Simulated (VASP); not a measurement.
# Mn (Fd-3m) in VASP: further runs

Mn is run at these levels: PBE; tasks: single point.

Program: VASP 6.6.1. These are calculated values, not measurements. Logs are shortened: lines on timing, memory, paths and dates and some standing lists are left out, and cuts for length are marked.

## 1. The cell of the first run

The structure is cubic, space group Fd-3m (No. 227). Conventional cell: a = 4.984 Å, b = 4.984 Å, c = 4.984 Å, α = 90.00°, β = 90.00°, γ = 90.00°. Mn (site symmetry -43m) has 4 Mn at 2.16 Å within 2.9 Å.

This isn't the form of Mn at room conditions, which is a 58-atom cubic cell.

## 2. Single point, PBE, collinear spin, ferromagnetic start (15.48 Å³/atom)

The input, INCAR:

```
SYSTEM = Mn
PREC = Accurate
ENCUT = 520
EDIFF = 1E-7
ISMEAR = -1
SIGMA = 0.05
LREAL = .FALSE.
LASPH = .TRUE.
NELM = 150
ALGO = Normal
ISIF = 2
LWAVE = .FALSE.
LCHARG = .FALSE.
ISPIN = 2
MAGMOM = 4 4
LORBIT = 11
LMAXMIX = 4
GGA = PE
NBANDS = 24
```

The input, KPOINTS:

```
Automatic mesh
0
G
  13 13 13
  0 0 0
```

The input, POSCAR:

```
Mn
1.0
    0.0000000000      2.4921343755      2.4921343755
    2.4921343755      0.0000000000      2.4921343755
    2.4921343755      2.4921343755      0.0000000000
Mn
2
Direct
    0.0000000000      0.0000000000      0.0000000000
    0.2500000000      0.2500000000      0.2500000000
```

Potentials or basis: VASP PAW PBE potentials, release 64 (Mn_pv).

Run with:

```sh
> cat potpaw_PBE.64/Mn_pv/POTCAR > POTCAR
> mpirun -np 1 vasp_std > vasp.out
```

OUTCAR:

```text
SYSTEM = Mn
   PREC = Accurate
   ENCUT = 520
   EDIFF = 1E-7
   ISMEAR = -1
   LREAL = .FALSE.
   LASPH = .TRUE.
   NELM = 150
   ISIF = 2
   ISPIN = 2
   LORBIT = 11
   GGA = PE

 ion  position               nearest neighbor table
   1  0.000  0.000  0.000-   2 2.16   2 2.16   2 2.16   2 2.16
   2  0.250  0.250  0.250-   1 2.16   1 2.16   1 2.16   1 2.16

  LATTYP: Found a face centered cubic cell.
 ALAT       =     4.9842687510

  Lattice vectors:

 A1 = (   0.0000000000,   2.4921343755,   2.4921343755)
 A2 = (   2.4921343755,   0.0000000000,   2.4921343755)
 A3 = (   2.4921343755,   2.4921343755,   0.0000000000)

Analysis of symmetry for initial positions (statically):
=====================================================================
 Subroutine PRICEL returns:
 Original cell was already a primitive cell.

 Routine SETGRP: Setting up the symmetry group for a
 face centered cubic supercell.

 Subroutine GETGRP returns: Found 48 space group operations
 (whereof 24 operations were pure point group operations)
 out of a pool of 48 trial point group operations.

The static configuration has the point symmetry T_d .
 The point group associated with its full space group is O_h .

Analysis of symmetry for dynamics (positions and initial velocities):
=====================================================================
 Subroutine PRICEL returns:
 Original cell was already a primitive cell.

 Routine SETGRP: Setting up the symmetry group for a
 face centered cubic supercell.

 Subroutine GETGRP returns: Found 48 space group operations
 (whereof 24 operations were pure point group operations)
 out of a pool of 48 trial point group operations.

The dynamic configuration has the point symmetry T_d .
 The point group associated with its full space group is O_h .

Analysis of structural, dynamic, and magnetic symmetry:
=====================================================================
 Subroutine PRICEL returns:
 Original cell was already a primitive cell.

 Routine SETGRP: Setting up the symmetry group for a
 face centered cubic supercell.

 Subroutine GETGRP returns: Found 48 space group operations
 (whereof 24 operations were pure point group operations)
 out of a pool of 48 trial point group operations.

The overall configuration has the point symmetry T_d .
 The point group associated with its full space group is O_h .

 Subroutine INISYM returns: Found 48 space group operations
 (whereof 24 operations are pure point group operations),
 and found     1 'primitive' translations

----------------------------------------------------------------------------------------

                                     Primitive cell

  volume of cell :      30.9560

  direct lattice vectors                    reciprocal lattice vectors
     0.000000000  2.492134376  2.492134376    -0.200631236  0.200631236  0.200631236
     2.492134376  0.000000000  2.492134376     0.200631236 -0.200631236  0.200631236
     2.492134376  2.492134376  0.000000000     0.200631236  0.200631236 -0.200631236

  length of vectors
     3.524410233  3.524410233  3.524410233     0.347503494  0.347503494  0.347503494

  position of ions in fractional coordinates (direct lattice)
     0.000000000  0.000000000  0.000000000
     0.250000000  0.250000000  0.250000000

  ion indices of the primitive-cell ions
   primitive index   ion index
                 1           1
                 2           2

----------------------------------------------------------------------------------------

 KPOINTS: Automatic mesh

Automatic generation of k-mesh.
 Grid dimensions read from file:
 generate k-points for:   13   13   13

 Generating k-lattice:

  Cartesian coordinates                     Fractional coordinates (reciprocal lattice)
    -0.015433172  0.015433172  0.015433172     0.076923077  0.000000000  0.000000000
     0.015433172 -0.015433172  0.015433172     0.000000000  0.076923077  0.000000000
     0.015433172  0.015433172 -0.015433172     0.000000000  0.000000000  0.076923077

  Length of vectors
     0.026731038  0.026731038  0.026731038

  Shift w.r.t. Gamma in fractional coordinates (k-lattice)
     0.000000000  0.000000000  0.000000000

 Subroutine IBZKPT returns following result:
 ===========================================

 Found     84 irreducible k-points:

 Following reciprocal coordinates:
            Coordinates               Weight
  0.000000  0.000000  0.000000      1.000000
  0.076923  0.000000  0.000000      8.000000
  0.153846  0.000000  0.000000      8.000000
  0.230769  0.000000  0.000000      8.000000
  0.307692  0.000000  0.000000      8.000000
  0.384615  0.000000  0.000000      8.000000
[... 16 lines left out ...]
  0.384615  0.153846  0.000000     24.000000
  0.461538  0.153846  0.000000     24.000000
 [... further k-points ...]
   k-points           NKPTS =     84   k-points in BZ     NKDIM =     84   number of bands    NBANDS=     24
   number of dos      NEDOS =    301   number of ions     NIONS =      2
   total plane-waves  NPLWV =  21952
   dimension x,y,z NGX =    28 NGY =   28 NGZ =   28
   dimension x,y,z NGXF=    56 NGYF=   56 NGZF=   56
   ions per type =               2
   NGX,Y,Z   is equivalent  to a cutoff of  13.21, 13.21, 13.21 a.u.
   NGXF,Y,Z  is equivalent  to a cutoff of  26.42, 26.42, 26.42 a.u.
 SYSTEM =  Mn
   PREC   = accura    normal or accurate (medium, high low for compatibility)
   ISTART =      0    job   : 0-new  1-cont  2-samecut
   ICHARG =      2    charge: 1-file 2-atom 10-const
   ISPIN  =      2    spin polarized calculation?
   LNONCOLLINEAR =      F non collinear calculations
   LSORBIT =      F    spin-orbit coupling
   LASPH  =      T    aspherical Exc in radial PAW
   ENCUT  =  520.0 eV  38.22 Ry    6.18 a.u.   6.55  6.55  6.55*2*pi/ulx,y,z
   NELM   =    150;   NELMIN=  2; NELMDL= -5     # of ELM steps
   EDIFF  = 0.1E-06   stopping-criterion for ELM
   LREAL  =      F    real-space projection
   EDIFFG = 0.1E-05   stopping-criterion for IOM
   NSW    =      0    number of steps for IOM
   IBRION =     -1    ionic relax: 0-MD 1-quasi-New 2-CG
   NFREE  =      0    steps in history (QN), initial steepest desc. (CG)
   ISIF   =      2    stress and relaxation
   ISYM   =      2    0-nonsym 1-usesym 2-fastsym
   POTIM  = 0.5000    time-step for ionic-motion
   TEBEG  =    0.0;   TEEND  =   0.0 temperature during run
   PSTRESS=    0.0 pullay stress
   NELECT =      26.0000    total number of electrons
   NUPDOWN=      -1.0000    fix difference up-down
   EMIN   =  10.00;   EMAX   =-10.00  energy-range for DOS
   EFERMI =   0.00;   METHOD = LEGACY
   ISMEAR =    -1;   SIGMA  =   0.05  broadening in eV -4-tet -1-fermi 0-gaus
   EFERMI_NEDOS =   21; number of points for ismear=-14 and -15
   IALGO  =     38    algorithm
   IMIX   =      4    mixing-type and parameters
     AMIX     =   0.40;   BMIX     =  1.00
     AMIX_MAG =   1.60;   BMIX_MAG =  1.00
  volume/ion in A,a.u.               =      15.48       104.45
  Fermi-wavevector in a.u.,A,eV,Ry     =   1.544606  2.918883 32.460901  2.385809
  Thomas-Fermi vector in A             =   2.650103
   LORBIT       =     11    0 simple, 1 ext, 2 COOP (PROOUT), +10 PAW based schemes
   GGA     = PE    functional components
   LHFCALC =     F    Hartree Fock is set to
   AEXX    =    0.0000 exact exchange contribution
   IVDW    =     0    specifies the selected vdW correction
   LEPSILON=     F    determine dielectric tensor
   LRPA    =     F    only Hartree local field effects (RPA)
 spin polarized calculation
  energy-cutoff  :      520.00
  volume of cell :       30.96
 maximum number of plane-waves:       869
   NGX = 13   NGY = 13   NGZ = 13

 number of electron      25.9999981 magnetization       0.0020472

 number of electron      25.9999981 magnetization      -0.0001229

 Free energy of the ion-electron system (eV)
  ---------------------------------------------------
  ext. energy  EPLUGINS =         0.00000000
  ---------------------------------------------------
  free energy    TOTEN  =       -15.18335935 eV

  energy without entropy =      -15.16990778  energy(sigma->0) =      -15.17663357

 E-fermi :   5.8369     XC(G=0): -11.5911

 val. band max:        5.8359193757   @ k =  -0.3846   0.2308   0.0000
 cond. band min:       5.8583273498   @ k =  -0.3846   0.3846   0.0000
 fundamental gap:      0.0224079741
 Fermi energy:         5.8369412655

 spin component 1

 k-point     1 :       0.0000    0.0000    0.0000
  band No.  band energies     occupation
      1     -42.0297      1.00000
      2     -42.0297      1.00000
      3     -42.0297      1.00000
      4     -41.3516      1.00000
      5     -41.3516      1.00000
      6     -41.3516      1.00000
[... 16 lines left out ...]
     23      20.4891      0.00000
     24      21.0877      0.00000

 k-point     2 :       0.0769    0.0000    0.0000
  band No.  band energies     occupation
      1     -42.0347      1.00000
      2     -42.0347      1.00000
      3     -42.0295      1.00000
      4     -41.3529      1.00000
      5     -41.3466      1.00000
      6     -41.3466      1.00000
[... 16 lines left out ...]
     23      21.3241      0.00000
     24      22.2141      0.00000

 k-point     3 :       0.1538    0.0000    0.0000
  band No.  band energies     occupation
      1     -42.0482      1.00000
      2     -42.0482      1.00000
      3     -42.0289      1.00000
      4     -41.3563      1.00000
      5     -41.3331      1.00000
      6     -41.3331      1.00000
[... 16 lines left out ...]
     23      22.2802      0.00000
     24      22.7201      0.00000
[... 514 lines left out ...]
 k-point    23 :       0.3846    0.1538    0.0000
  band No.  band energies     occupation
      1     -42.1337      1.00000
      2     -42.1198      1.00000
      3     -41.9492      1.00000
      4     -41.4430      1.00000
      5     -41.2616      1.00000
      6     -41.2517      1.00000
[... 16 lines left out ...]
     23      23.0163      0.00000
     24      23.1943      0.00000

 k-point    24 :       0.4615    0.1538    0.0000
  band No.  band energies     occupation
      1     -42.1522      1.00000
      2     -42.1265      1.00000
      3     -41.9415      1.00000
      4     -41.4517      1.00000
      5     -41.2548      1.00000
      6     -41.2349      1.00000
[... 16 lines left out ...]
     23      22.6362      0.00000
     24      23.8400      0.00000

 [... further k-points ...]

 spin component 2

 k-point     1 :       0.0000    0.0000    0.0000
  band No.  band energies     occupation
      1     -42.0298      1.00000
      2     -42.0298      1.00000
      3     -42.0298      1.00000
      4     -41.3517      1.00000
      5     -41.3517      1.00000
      6     -41.3517      1.00000
[... 16 lines left out ...]
     23      20.4890      0.00000
     24      21.0877      0.00000

 k-point     2 :       0.0769    0.0000    0.0000
  band No.  band energies     occupation
      1     -42.0348      1.00000
      2     -42.0348      1.00000
      3     -42.0295      1.00000
      4     -41.3530      1.00000
      5     -41.3467      1.00000
      6     -41.3467      1.00000
[... 16 lines left out ...]
     23      21.3240      0.00000
     24      22.2141      0.00000

 k-point     3 :       0.1538    0.0000    0.0000
  band No.  band energies     occupation
      1     -42.0482      1.00000
      2     -42.0482      1.00000
      3     -42.0289      1.00000
      4     -41.3564      1.00000
      5     -41.3331      1.00000
      6     -41.3331      1.00000
[... 16 lines left out ...]
     23      22.2802      0.00000
     24      22.7201      0.00000
[... 514 lines left out ...]
 k-point    23 :       0.3846    0.1538    0.0000
  band No.  band energies     occupation
      1     -42.1338      1.00000
      2     -42.1199      1.00000
      3     -41.9492      1.00000
      4     -41.4431      1.00000
      5     -41.2616      1.00000
      6     -41.2517      1.00000
[... 16 lines left out ...]
     23      23.0163      0.00000
     24      23.1943      0.00000

 k-point    24 :       0.4615    0.1538    0.0000
  band No.  band energies     occupation
      1     -42.1522      1.00000
      2     -42.1266      1.00000
      3     -41.9415      1.00000
      4     -41.4517      1.00000
      5     -41.2548      1.00000
      6     -41.2350      1.00000
[... 16 lines left out ...]
     23      22.6361      0.00000
     24      23.8400      0.00000

 [... further k-points ...]

------------------------ aborting loop because EDIFF is reached ----------------------------------------

  FORCE on cell =-STRESS in cart. coord.  units (eV):
  Direction    XX          YY          ZZ          XY          YZ          ZX
  --------------------------------------------------------------------------------------
  -------------------------------------------------------------------------------------
  Total       -0.4448488     -0.4448488     -0.4448488      0.0000000      0.0000000      0.0000000
  in kB      -23.0238890    -23.0238890    -23.0238890      0.0000000      0.0000000      0.0000000
  external PRESSURE =     -23.0238890 kB  Pullay stress =       0.0000000 kB

 VOLUME and BASIS-vectors are now :
 -----------------------------------------------------------------------------
  energy-cutoff  :      520.00
  volume of cell :       30.96
      direct lattice vectors                 reciprocal lattice vectors
     0.000000000  2.492134376  2.492134376    -0.200631236  0.200631236  0.200631236
     2.492134376  0.000000000  2.492134376     0.200631236 -0.200631236  0.200631236
     2.492134376  2.492134376  0.000000000     0.200631236  0.200631236 -0.200631236

 POSITION                                       TOTAL-FORCE (eV/Angst)
 -----------------------------------------------------------------------------------
      0.00000      0.00000      0.00000         0.000000      0.000000      0.000000
      1.24607      1.24607      1.24607        -0.000000     -0.000000     -0.000000
 -----------------------------------------------------------------------------------
    total drift:                                0.000000      0.000000      0.000000

  FREE ENERGIE OF THE ION-ELECTRON SYSTEM (eV)
  ---------------------------------------------------
  free  energy   TOTEN  =       -15.1833593453 eV

  energy  without entropy=      -15.1699077849  energy(sigma->0) =      -15.17663357

 total charge

# of ion       s       p       d       tot
------------------------------------------
    1        0.476   6.253   5.291  12.019
    2        0.476   6.253   5.291  12.019
--------------------------------------------------
tot          0.951  12.505  10.582  24.039

 magnetization (x)

# of ion       s       p       d       tot
------------------------------------------
    1       -0.000  -0.000  -0.000  -0.000
    2       -0.000  -0.000  -0.000  -0.000
--------------------------------------------------
tot         -0.000  -0.000  -0.000  -0.000
```

Run time: 2.4 min. Hardware: 1 thread of AMD EPYC 7R43 (Zen 3), shared host; peak memory 0.18 GiB.

What came out:

* Free energy: -15.1834 eV
* Pressure: -2.3 GPa
* Band gap on the k mesh: zero (filled and empty bands overlap)
* Net moment: 0.00 μB per cell
* Valence electrons inside the program's atomic spheres: Mn 12.02

Levels at points of the mesh, in eV from the Fermi level:
Spin up:
| k point | band 11 | band 12 | band 13 | band 14 | band 15 | band 16 |
| --- | --- | --- | --- | --- | --- | --- |
| (0.00, 0.00, 0.00) | -1.66 | -1.66 | 0.43 | 0.43 | 0.43 | 2.20 |
Spin down:
| k point | band 10 | band 11 | band 12 | band 13 | band 14 | band 15 | band 16 | band 17 |
| --- | --- | --- | --- | --- | --- | --- | --- | --- |
| (0.00, 0.00, 0.00) | -1.66 | -1.66 | -1.66 | 0.43 | 0.43 | 0.43 | 2.20 | 2.20 |

Caveat: the moments typed at the start vanished in this run.

## 3. Single point, PBE, collinear spin, ferromagnetic start (15.78 Å³/atom)

This run uses another cell than the first one, of 15.78 Å³/atom.

The input, INCAR:

```
SYSTEM = Mn
ALGO = Normal
EDIFF = 1E-7
ENCUT = 520
GGA = PE
ISIF = 2
ISMEAR = -1
ISPIN = 2
LASPH = .True.
LCHARG = .False.
LMAXMIX = 4
LORBIT = 11
LREAL = .False.
LWAVE = .False.
MAGMOM = 4 4
NBANDS = 24
NELM = 150
PREC = Accurate
SIGMA = 0.05
```

The input, KPOINTS:

```
k-points
0
Gamma
  13 13 13
  0 0 0
```

The input, POSCAR:

```
Mn
1.0
    0.0000000000      2.5083175197      2.5083175197
    2.5083175197      0.0000000000      2.5083175197
    2.5083175197      2.5083175197      0.0000000000
Mn
2
Direct
    0.0000000000      0.0000000000      0.0000000000
    0.2500000000      0.2500000000      0.2500000000
```

Potentials or basis: VASP PAW PBE potentials, release 64 (Mn_pv).

Run with:

```sh
> cat potpaw_PBE.64/Mn_pv/POTCAR > POTCAR
> mpirun -np 1 vasp_std > vasp.out
```

Wall time 2.1 min (1 thread of AMD EPYC 7R43 (Zen 3), shared host); peak memory 0.19 GiB.

Results (log left out):

| Quantity | Value |
| --- | --- |
| Free energy | -15.1699 eV |
| Pressure | -4.8 GPa |
| Band gap on the k mesh | zero (filled and empty bands overlap) |
| Net moment | 0.00 μB per cell |
| Valence electrons inside the program's atomic spheres | Mn 11.99 |

Levels at points of the mesh, in eV from the Fermi level:
Spin up:
```
           k point  band 10  band 11  band 12  band 13  band 14  band 15  band 16  band 17
(0.00, 0.00, 0.00)    -1.62    -1.62    -1.62     0.42     0.42     0.42     2.14     2.14
```
Spin down:
| k point | band 9 | band 10 | band 11 | band 12 | band 13 | band 14 | band 15 | band 16 | band 17 | band 18 |
| --- | --- | --- | --- | --- | --- | --- | --- | --- | --- | --- |
| (0.00, 0.00, 0.00) | -1.97 | -1.62 | -1.62 | -1.62 | 0.42 | 0.42 | 0.42 | 2.14 | 2.14 | 14.13 |

Caveat: the cell stands under tension; the moments typed at the start vanished in this run.

The gap in the log of VASP goes by the Fermi energy; the results here count the filled bands.